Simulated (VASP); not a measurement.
## Li4NbO4: single point with PBEsol

The system is Li4NbO4.

```
CELL_PARAMETERS angstrom
-3.86644 3.86644 1.66674
3.86644 -3.86644 1.66674
3.86644 3.86644 -1.66674
ATOMIC_POSITIONS crystal
Li 0.33637 0.15880 0.49517
Li 0.84120 0.33637 0.17756
Li 0.15880 0.66363 0.82244
Li 0.66363 0.84120 0.50483
Nb 0.00000 0.00000 0.00000
O 0.75729 0.07819 0.83548
O 0.92181 0.75729 0.67910
O 0.07819 0.24271 0.32090
O 0.24271 0.92181 0.16452
```

```yaml
Program: VASP 6.6.1
Task: single point
Functional: PBEsol
Potentials_or_basis: VASP PAW PBE potentials, release 64 (Li_sv, Nb_sv, O)
Cutoff: 750 eV
k_mesh: 6 × 6 × 6
Occupations: gaussian, width 0.1 eV
Spin: no spin polarisation
Dipole_correction: no
Further_INCAR_settings: ALGO = Normal; EDIFF = 1e-06; NBANDS = 34
```

```
Pressure               : -6.4 GPa
Largest force          : 0.841 eV/Å
Band gap on the k mesh : zero (an odd number of electrons rules out a gap without spin polarisation)
```

Forces in eV/Å, atoms in the order of the input:
```
Li  -0.007 -0.059  0.000
Li  -0.059  0.007  0.000
Li   0.059 -0.007  0.000
Li   0.007  0.059  0.000
Nb   0.000  0.000  0.000
O   -0.201  0.817  0.000
O    0.817  0.201  0.000
O   -0.817 -0.201  0.000
O    0.201 -0.817  0.000
```

Stress tensor (GPa, compression positive):
```
-7.94  0.00  0.00
 0.00 -7.94  0.00
 0.00  0.00 -3.39
```

Levels at points of the mesh, in eV from the Fermi level:
```
           k point  band 21  band 22  band 23  band 24  band 25  band 26  band 27  band 28  band 29  band 30
(0.00, 0.00, 0.00)    -1.96    -1.92    -1.55    -1.41    -1.41     2.86     2.86     3.24     4.40     6.37
(0.50, 0.00, 0.00)    -2.47    -1.84    -1.75    -1.68     1.93     1.97     3.40     4.10     4.87     6.35
(0.50, 0.50, 0.00)    -2.17    -1.84    -1.72    -1.68    -1.51     2.83     2.89     3.28     5.00     6.22
(0.50, 0.50, 0.50)    -1.93    -1.90    -1.90    -1.80    -1.23     2.88     2.88     2.93     4.98     6.25
```

Wall time 8.8 min on 1 thread of Oxide Virtual Turin-like Processor (shared host), peak memory 0.44 GiB.

Caveat: the cell stands under tension; the PAW data sets were made with another functional, which shifts forces and pressure a little; an odd number of electrons without spin polarisation forces a metal; a magnetic or distorted state may lie lower.
